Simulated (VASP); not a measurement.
## Ni: single point with PBEsol

Crystal: Ni.

```
Ni
1.0
     3.93076    0.00000    0.00000
    -1.96538    3.40414    0.00000
     0.00000    0.00000    2.36405
Ni
3
Cartesian
  1.9654 3.4041 0.0000
  0.0000 2.2694 1.1820
  1.9654 1.1347 1.1820
```

| Quantity | Value |
| --- | --- |
| Program | VASP 6.6.1 |
| Task | single point |
| Functional | PBEsol |
| Potentials or basis | VASP PAW PBE potentials, release 64 (Ni) |
| Cutoff | 520 eV |
| k mesh | 12 × 12 × 17 |
| Occupations | fermi-dirac, width 0.1 eV |
| Spin | no spin polarisation |

```
Pressure               : 0.0 GPa
Band gap on the k mesh : zero (band 15 reaches 9.92 eV, above the bottom of band 16 at 9.31 eV)
```

Stress tensor (GPa, compression positive):
```
 0.10  0.00  0.00
 0.00  0.10  0.00
 0.00  0.00 -0.15
```

Levels at points of the mesh, in eV from the Fermi level:
```
           k point  band 13  band 14  band 15  band 16  band 17  band 18  band 19  band 20
(0.00, 0.00, 0.00)    -1.03    -1.03     0.08     0.08     6.44     6.44     6.45     6.45
(0.50, 0.00, 0.00)    -0.24    -0.22    -0.20    -0.13     0.10     0.11     6.75    15.99
```

It took 100 s on 1 thread of Intel(R) Xeon(R) Platinum 8259CL CPU @ 2.50GHz (Skylake/Cascade Lake), with other jobs on the host, peak memory 0.21 GiB.

Caveat: the PAW data sets were made with another functional, which shifts forces and pressure a little; the run has no spin polarisation. Spin polarisation is off, so any magnetic state and its effect on volume and gap are missing.
